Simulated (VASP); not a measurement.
Write the native input for VASP 6.6.1 that does the following.

```
Task                   : single point
Functional             : LDA
Potentials or basis    : VASP PAW LDA potentials, release 64 (Si, O)
Cutoff                 : 600 eV
k mesh                 : 6 × 6 × 8
Occupations            : gaussian, width 0.05 eV
Spin                   : no spin polarisation
Dipole correction      : no
Further INCAR settings : ALGO = Normal; EDIFF = 1e-06; NBANDS = 25
```

The structure of SiO2 lies in POSCAR:

```
SiO2
1.0
    3.9735501647     -0.1272456969      0.1867200815
   -0.1272456969      4.2652809689     -0.3160536669
    0.1196111478     -0.2024610398      2.7067968863
Si O
2 4
Direct
    0.4984045475      0.5026417742      0.5022846698
   -0.0014598626     -0.0063413923      0.0028315202
    0.6969200636      0.6970583009     -0.0031160560
    0.1929173190      0.8036418381      0.5026067518
    0.3063498571      0.3061678877     -0.0036333231
    0.8068680754      0.1968315914      0.4990264373
```

These files were run (other wordings do the same):

INCAR

```
SYSTEM = SiO2
  PREC = Accurate
  ENCUT = 600
  EDIFF = 1E-6
  ISMEAR = 0
  SIGMA = 0.05
  LREAL = .FALSE.
  LASPH = .TRUE.
  NELM = 120
  ALGO = Normal
  ISIF = 2
  LWAVE = .FALSE.
  LCHARG = .TRUE.
  GGA = CA
  LELF = .TRUE.
  LVHAR = .TRUE.
  NBANDS = 25
  GGA_COMPAT = .FALSE.
```

KPOINTS

```
Automatic mesh
0
G
  6 6 8
  0 0 0
```

Potentials or basis: VASP PAW LDA potentials, release 64 (Si, O).

The run is started by

```bash
$ cat potpaw_LDA.64/Si/POTCAR potpaw_LDA.64/O/POTCAR > POTCAR
$ mpirun -np 1 vasp_std > vasp.out
```

It gave:

```yaml
Pressure: 12.6 GPa
Largest_force: 1.465 eV/Å
Band_gap_on_the_k_mesh: 4.81 eV
```

Caveat: the stress differs along the axes, from 6 to 26 GPa; forces of over 1 eV/Å act on the atoms, so gaps and moduli don't describe the material at rest.

Wall time 3.1 min on 1 thread of Oxide Virtual Turin-like Processor (shared host), peak memory 0.23 GiB.
